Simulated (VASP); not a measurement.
# TbGa2O3 (P4/mmm) in VASP: further runs

TbGa2O3 is run at these levels: PBE; tasks: relaxation of cell and atoms.

Everything below comes from runs of VASP 6.6.1. Logs are shortened: lines on timing, memory, paths and dates and some standing lists are left out, and cuts for length are marked.

## (1) The cell of the first run

The structure is tetragonal, space group P4/mmm (No. 123). The conventional cell has a = 3.202 Å, b = 3.202 Å, c = 8.386 Å, α = 90.00°, β = 90.00°, γ = 90.00°. Tb (site symmetry 4/mmm) has 6 O at 2.26 to 2.32 Å within 3.0 Å. Ga (site symmetry 4mm) has 5 O at 2.33 to 2.89 Å and 5 Ga at 2.61 to 3.20 Å within 3.3 Å. Within 3.3 Å of O (site symmetry 4mm) lie 1 Tb at 2.32 Å and 4 Ga at 2.33 Å and 8 O at 3.20 to 3.24 Å. Within 3.0 Å of O (site symmetry 4/mmm) lie 4 Tb at 2.26 Å and 2 Ga at 2.89 Å.

The cell was generated, and may not be a known phase.

## (2) Relaxation of cell and atoms, PBE

File INCAR:

```
SYSTEM = TbGa2O3
PREC = Accurate ; ENCUT = 600
EDIFF = 1E-7 ; ISMEAR = 0
SIGMA = 0.1 ; LREAL = .FALSE.
LASPH = .TRUE. ; NELM = 200
ALGO = Normal ; ISIF = 3
LWAVE = .FALSE. ; LCHARG = .FALSE.
GGA = PE ; IBRION = 2
NSW = 100 ; EDIFFG = -0.01
GGA_COMPAT = .FALSE. ; NELMIN = 4
LMAXMIX = 6
```

File KPOINTS:

```
regular mesh
0
G
  10 10 4
  0 0 0
```

File POSCAR:

```
TbGa2O3
1.0
    3.2019695775      0.0000000000      0.0000000000
    0.0000000000      3.2019695775      0.0000000000
    0.0000000000      0.0000000000      8.3861637183
Tb Ga O
1 2 3
Direct
    0.5000000000      0.5000000000      0.5000000000
    0.0000000000      0.0000000000      0.1558966624
    0.0000000000      0.0000000000      0.8441033376
    0.5000000000      0.5000000000      0.2228473316
    0.5000000000      0.5000000000      0.7771526684
    0.0000000000      0.0000000000      0.5000000000
```

Potentials or basis: VASP PAW PBE potentials, release 64 (Tb_3, Ga_d, O), 4f in core.

Command:

```
> cat potpaw_PBE.64/Tb_3/POTCAR potpaw_PBE.64/Ga_d/POTCAR potpaw_PBE.64/O/POTCAR > POTCAR
> mpirun -np 1 vasp_std > vasp.out
```

OUTCAR:

```text
SYSTEM = TbGa2O3
   PREC = Accurate
   ENCUT = 600
   EDIFF = 1E-7
   ISMEAR = 0
   LREAL = .FALSE.
   LASPH = .TRUE.
   NELM = 200
   ISIF = 3
   GGA = PE
   IBRION = 2
   NSW = 100
   EDIFFG = -0.01
   NELMIN = 4

 ion  position               nearest neighbor table
   1  0.500  0.500  0.500-   6 2.26   6 2.26   6 2.26   6 2.26   4 2.32   5 2.32
   2  0.000  0.000  0.156-   4 2.33   4 2.33   4 2.33   4 2.33   3 2.61
   3  0.000  0.000  0.844-   5 2.33   5 2.33   5 2.33   5 2.33   2 2.61
   4  0.500  0.500  0.223-   1 2.32   2 2.33   2 2.33   2 2.33   2 2.33
   5  0.500  0.500  0.777-   1 2.32   3 2.33   3 2.33   3 2.33   3 2.33
   6  0.000  0.000  0.500-   1 2.26   1 2.26   1 2.26   1 2.26

  LATTYP: Found a simple tetragonal cell.
 ALAT       =     3.2019695775
 C/A-ratio  =     2.6190641464

  Lattice vectors:

 A1 = (   3.2019695775,   0.0000000000,   0.0000000000)
 A2 = (   0.0000000000,   3.2019695775,   0.0000000000)
 A3 = (   0.0000000000,   0.0000000000,   8.3861637183)

Analysis of symmetry for initial positions (statically):
=====================================================================
 Subroutine PRICEL returns:
 Original cell was already a primitive cell.

 Routine SETGRP: Setting up the symmetry group for a
 simple tetragonal supercell.

 Subroutine GETGRP returns: Found 16 space group operations
 (whereof 16 operations were pure point group operations)
 out of a pool of 16 trial point group operations.

The static configuration has the point symmetry D_4h.

Analysis of symmetry for dynamics (positions and initial velocities):
=====================================================================
 Subroutine PRICEL returns:
 Original cell was already a primitive cell.

 Routine SETGRP: Setting up the symmetry group for a
 simple tetragonal supercell.

 Subroutine GETGRP returns: Found 16 space group operations
 (whereof 16 operations were pure point group operations)
 out of a pool of 16 trial point group operations.

The dynamic configuration has the point symmetry D_4h.

 Subroutine INISYM returns: Found 16 space group operations
 (whereof 16 operations are pure point group operations),
 and found     1 'primitive' translations

----------------------------------------------------------------------------------------

                                     Primitive cell

  volume of cell :      85.9801

  direct lattice vectors                    reciprocal lattice vectors
     3.201969577  0.000000000  0.000000000     0.312307777  0.000000000  0.000000000
     0.000000000  3.201969577  0.000000000     0.000000000  0.312307777  0.000000000
     0.000000000  0.000000000  8.386163718     0.000000000  0.000000000  0.119244035

  length of vectors
     3.201969577  3.201969577  8.386163718     0.312307777  0.312307777  0.119244035

  position of ions in fractional coordinates (direct lattice)
     0.500000000  0.500000000  0.500000000
     0.000000000  0.000000000  0.155896662
     0.000000000  0.000000000  0.844103338
     0.500000000  0.500000000  0.222847332
     0.500000000  0.500000000  0.777152668
     0.000000000  0.000000000  0.500000000

  ion indices of the primitive-cell ions
   primitive index   ion index
                 1           1
                 2           2
                 3           3
                 4           4
                 5           5
                 6           6

----------------------------------------------------------------------------------------

 KPOINTS: regular mesh

Automatic generation of k-mesh.
 Grid dimensions read from file:
 generate k-points for:   10   10    4

 Generating k-lattice:

  Cartesian coordinates                     Fractional coordinates (reciprocal lattice)
     0.031230778  0.000000000  0.000000000     0.100000000  0.000000000  0.000000000
     0.000000000  0.031230778  0.000000000     0.000000000  0.100000000  0.000000000
     0.000000000  0.000000000  0.029811009     0.000000000  0.000000000  0.250000000

  Length of vectors
     0.031230778  0.031230778  0.029811009

  Shift w.r.t. Gamma in fractional coordinates (k-lattice)
     0.000000000  0.000000000  0.000000000

 Subroutine IBZKPT returns following result:
 ===========================================

 Found     63 irreducible k-points:

 Following reciprocal coordinates:
            Coordinates               Weight
  0.000000  0.000000  0.000000      1.000000
  0.100000  0.000000  0.000000      4.000000
  0.200000  0.000000  0.000000      4.000000
  0.300000  0.000000  0.000000      4.000000
  0.400000  0.000000  0.000000      4.000000
  0.500000  0.000000  0.000000      2.000000
[... 16 lines left out ...]
  0.100000  0.000000  0.250000      8.000000
  0.200000  0.000000  0.250000      8.000000
 [... further k-points ...]
   k-points           NKPTS =     63   k-points in BZ     NKDIM =     63   number of bands    NBANDS=     31
   number of dos      NEDOS =    301   number of ions     NIONS =      6
   total plane-waves  NPLWV =  54880
   dimension x,y,z NGX =    28 NGY =   28 NGZ =   70
   dimension x,y,z NGXF=    56 NGYF=   56 NGZF=  140
   ions per type =               1   2   3
   NGX,Y,Z   is equivalent  to a cutoff of  14.54, 14.54, 13.88 a.u.
   NGXF,Y,Z  is equivalent  to a cutoff of  29.08, 29.08, 27.75 a.u.
 SYSTEM =  TbGa2O3
   PREC   = accura    normal or accurate (medium, high low for compatibility)
   ISTART =      0    job   : 0-new  1-cont  2-samecut
   ICHARG =      2    charge: 1-file 2-atom 10-const
   ISPIN  =      1    spin polarized calculation?
   LNONCOLLINEAR =      F non collinear calculations
   LSORBIT =      F    spin-orbit coupling
   LASPH  =      T    aspherical Exc in radial PAW
   ENCUT  =  600.0 eV  44.10 Ry    6.64 a.u.   6.40  6.40 16.75*2*pi/ulx,y,z
   NELM   =    200;   NELMIN=  4; NELMDL= -5     # of ELM steps
   EDIFF  = 0.1E-06   stopping-criterion for ELM
   LREAL  =      F    real-space projection
   EDIFFG = -.1E-01   stopping-criterion for IOM
   NSW    =    100    number of steps for IOM
   IBRION =      2    ionic relax: 0-MD 1-quasi-New 2-CG
   NFREE  =      1    steps in history (QN), initial steepest desc. (CG)
   ISIF   =      3    stress and relaxation
   ISYM   =      2    0-nonsym 1-usesym 2-fastsym
   POTIM  = 0.5000    time-step for ionic-motion
   TEBEG  =    0.0;   TEEND  =   0.0 temperature during run
   PSTRESS=    0.0 pullay stress
   NELECT =      53.0000    total number of electrons
   NUPDOWN=      -1.0000    fix difference up-down
   EMIN   =  10.00;   EMAX   =-10.00  energy-range for DOS
   EFERMI =   0.00;   METHOD = LEGACY
   ISMEAR =     0;   SIGMA  =   0.10  broadening in eV -4-tet -1-fermi 0-gaus
   EFERMI_NEDOS =   21; number of points for ismear=-14 and -15
   IALGO  =     38    algorithm
   IMIX   =      4    mixing-type and parameters
     AMIX     =   0.40;   BMIX     =  1.00
     AMIX_MAG =   1.60;   BMIX_MAG =  1.00
  volume/ion in A,a.u.               =      14.33        96.70
  Fermi-wavevector in a.u.,A,eV,Ry     =   1.393267  2.632892 26.411516  1.941192
  Thomas-Fermi vector in A             =   2.516929
   LORBIT       =      0    0 simple, 1 ext, 2 COOP (PROOUT), +10 PAW based schemes
   GGA     = PE    functional components
   LHFCALC =     F    Hartree Fock is set to
   AEXX    =    0.0000 exact exchange contribution
   IVDW    =     0    specifies the selected vdW correction
   LEPSILON=     F    determine dielectric tensor
   LRPA    =     F    only Hartree local field effects (RPA)
 conjugate gradient relaxation of ions
 non-spin polarized calculation
 Gauss-broadening in eV      SIGMA  =   0.10
  energy-cutoff  :      600.00
  volume of cell :       85.98
 maximum number of plane-waves:      2896
 NGX is ok and might be reduce to    28
   NGX = 13   NGY = 13   NGZ = 33

--------------------------------------- Ionic step        1  -------------------------------------------

 number of electron      53.0000001 magnetization

 Free energy of the ion-electron system (eV)
  ---------------------------------------------------
  ext. energy  EPLUGINS =         0.00000000
  ---------------------------------------------------
  free energy    TOTEN  =       -36.15544386 eV

  energy without entropy =      -36.14958256  energy(sigma->0) =      -36.15251321

------------------------ aborting loop because EDIFF is reached ----------------------------------------

  FORCE on cell =-STRESS in cart. coord.  units (eV):
  Direction    XX          YY          ZZ          XY          YZ          ZX
  --------------------------------------------------------------------------------------
  -------------------------------------------------------------------------------------
  Total        0.2843407      0.2843407      0.2567529      0.0000000     -0.0000000     -0.0000000
  in kB        5.2984874      5.2984874      4.7844080      0.0000000     -0.0000000     -0.0000000
  external PRESSURE =       5.1271276 kB  Pullay stress =       0.0000000 kB

 VOLUME and BASIS-vectors are now :
 -----------------------------------------------------------------------------
  energy-cutoff  :      600.00
  volume of cell :       85.98
      direct lattice vectors                 reciprocal lattice vectors
     3.201969577  0.000000000  0.000000000     0.312307777  0.000000000  0.000000000
     0.000000000  3.201969577  0.000000000     0.000000000  0.312307777  0.000000000
     0.000000000  0.000000000  8.386163718     0.000000000  0.000000000  0.119244035
[... 161 lines left out ...]
 POSITION                                       TOTAL-FORCE (eV/Angst)
 -----------------------------------------------------------------------------------
      1.60359      1.60359      4.19439         0.000000     -0.000000      0.000000
     -0.00000      3.20718      1.31213         0.000000      0.000000     -0.012239
      3.20718     -0.00000      7.07665        -0.000000     -0.000000      0.012239
      1.60359      1.60359      1.86459        -0.000000     -0.000000      0.000170
      1.60359      1.60359      6.52418         0.000000      0.000000     -0.000170
     -0.00000     -0.00000      4.19439         0.000000     -0.000000      0.000000
 -----------------------------------------------------------------------------------
    total drift:                                0.000000      0.000000      0.000000

  FREE ENERGIE OF THE ION-ELECTRON SYSTEM (eV)
  ---------------------------------------------------
  free  energy   TOTEN  =       -36.1565578666 eV

  energy  without entropy=      -36.1506767695  energy(sigma->0) =      -36.15361732

--------------------------------------- Ionic step        6  -------------------------------------------

 number of electron      53.0000000 magnetization

 Free energy of the ion-electron system (eV)
  ---------------------------------------------------
  ext. energy  EPLUGINS =         0.00000000
  ---------------------------------------------------
  free energy    TOTEN  =       -36.15658261 eV

  energy without entropy =      -36.15071727  energy(sigma->0) =      -36.15364994

 E-fermi :   5.0776     XC(G=0): -10.8575

 val. band max:        5.0684657741   @ k =   0.3000   0.0000   0.5000
 cond. band min:       5.1119706530   @ k =   0.2000   0.2000   0.2500
 fundamental gap:      0.0435048788
 Fermi energy:         5.0776330247

 k-point     1 :       0.0000    0.0000    0.0000
  band No.  band energies     occupation
      1     -17.8188      2.00000
      2     -17.1725      2.00000
      3     -17.1725      2.00000
      4     -14.4712      2.00000
      5     -13.8649      2.00000
      6     -13.3576      2.00000
[... 805 lines left out ...]
     30       9.2209      0.00000
     31       9.5526      0.00000

 [... further k-points ...]

------------------------ aborting loop because EDIFF is reached ----------------------------------------

  FORCE on cell =-STRESS in cart. coord.  units (eV):
  Direction    XX          YY          ZZ          XY          YZ          ZX
  --------------------------------------------------------------------------------------
  -------------------------------------------------------------------------------------
  Total        0.0296283      0.0296283      0.0454398      0.0000000      0.0000000     -0.0000000
  in kB        0.5502219      0.5502219      0.8438558      0.0000000      0.0000000     -0.0000000
  external PRESSURE =       0.6480999 kB  Pullay stress =       0.0000000 kB

 VOLUME and BASIS-vectors are now :
 -----------------------------------------------------------------------------
  energy-cutoff  :      600.00
  volume of cell :       86.27
      direct lattice vectors                 reciprocal lattice vectors
     3.208005658 -0.000000000 -0.000000000     0.311720149 -0.000000000  0.000000000
    -0.000000000  3.208005658  0.000000000     0.000000000  0.311720149  0.000000000
    -0.000000000 -0.000000000  8.383176948     0.000000000 -0.000000000  0.119286519

 POSITION                                       TOTAL-FORCE (eV/Angst)
 -----------------------------------------------------------------------------------
      1.60400      1.60400      4.19159         0.000000     -0.000000      0.000000
     -0.00000     -0.00000      1.31104         0.000000      0.000000     -0.004368
     -0.00000     -0.00000      7.07214        -0.000000     -0.000000      0.004368
      1.60400      1.60400      1.86296         0.000000      0.000000     -0.004746
      1.60400      1.60400      6.52022        -0.000000     -0.000000      0.004746
     -0.00000      3.20801      4.19159         0.000000     -0.000000      0.000000
 -----------------------------------------------------------------------------------
    total drift:                                0.000000      0.000000      0.000000

  FREE ENERGIE OF THE ION-ELECTRON SYSTEM (eV)
  ---------------------------------------------------
  free  energy   TOTEN  =       -36.1565826088 eV

  energy  without entropy=      -36.1507172681  energy(sigma->0) =      -36.15364994

 reached required accuracy - stopping structural energy minimisation
```

It took 17 min on 1 thread of AMD EPYC 7R43 (Zen 3), shared host; peak memory 0.32 GiB.

What came out:

```
Free energy                           : -36.1566 eV
Relaxed volume                        : 14.38 Å³/atom
Relaxed cell                          : a = 3.208 Å, b = 3.208 Å, c = 8.383 Å, α = 90.00°, β = 90.00°, γ = 90.00°
Space group after relaxing (to 0.1 Å) : P4/mmm (No. 123)
Energy gained by relaxing             : 0.2 meV/atom
Ionic steps                           : 6
Pressure after relaxing               : 0.1 GPa
Largest force after relaxing          : 0.005 eV/Å
Band gap on the k mesh                : zero (an odd number of electrons rules out a gap without spin polarisation)
```

Forces in eV/Å, atoms in the order of the input:
```
Tb   0.000  0.000  0.000
Ga   0.000  0.000 -0.004
Ga   0.000  0.000  0.004
O    0.000  0.000 -0.005
O    0.000  0.000  0.005
O    0.000  0.000  0.000
```

The path:
| step | energy change (eV) | largest force (eV/Å) | pressure (GPa) | volume (Å³) |
| --- | --- | --- | --- | --- |
| 1 | 0.0000 | 0.0779 | 0.51 | 85.98 |
| 2 | -0.0008 | 0.0103 | -0.29 | 86.55 |
| 3 | -0.0010 | 0.0224 | -0.07 | 86.39 |
| 4 | -0.0011 | 0.0092 | -0.03 | 86.34 |
| 5 | -0.0011 | 0.0122 | 0.00 | 86.29 |
| 6 | -0.0011 | 0.0047 | 0.06 | 86.27 |

Final structure:
```yaml
crystal:
  lattice:
    - [3.20801, 0.00000, 0.00000]
    - [0.00000, 3.20801, 0.00000]
    - [0.00000, 0.00000, 8.38318]
  atoms:
    - { symbol: Tb, position: [0.50000, 0.50000, 0.50000] }
    - { symbol: Ga, position: [0.00000, 0.00000, 0.15639] }
    - { symbol: Ga, position: [0.00000, 0.00000, 0.84361] }
    - { symbol: O, position: [0.50000, 0.50000, 0.22223] }
    - { symbol: O, position: [0.50000, 0.50000, 0.77777] }
    - { symbol: O, position: [0.00000, 0.00000, 0.50000] }
```

Levels at points of the mesh, in eV from the Fermi level:
| k point | band 25 | band 26 | band 27 | band 28 | band 29 | band 30 |
| --- | --- | --- | --- | --- | --- | --- |
| (0.00, 0.00, 0.00) | -3.66 | -3.66 | -1.63 | -0.77 | 0.46 | 4.83 |
| (0.50, 0.00, 0.00) | -3.13 | -2.41 | 0.82 | 1.73 | 3.03 | 3.10 |
| (0.50, 0.50, 0.00) | -3.74 | -2.92 | -1.14 | 1.69 | 1.69 | 1.97 |
| (0.00, 0.00, 0.50) | -3.61 | -3.13 | -2.26 | -0.77 | 1.36 | 3.91 |
| (0.50, 0.00, 0.50) | -3.11 | -2.12 | 1.11 | 1.84 | 2.97 | 3.55 |
| (0.50, 0.50, 0.50) | -3.64 | -3.22 | -1.92 | 1.38 | 1.38 | 2.85 |

Caveat: spin-orbit coupling is left out, which moves the levels of the heavy elements; the 4f electrons are frozen in the core, so they carry no moment and show no levels; an odd number of electrons without spin polarisation forces a metal; a magnetic or distorted state may lie lower; the run has no spin polarisation. With open d or f shells a metallic result of PBE can be an artefact of self-interaction; +U or a hybrid may open a gap.

(Part 1 of 2 ends here.)

The gap in the log of VASP goes by the Fermi energy; the results here count the filled bands.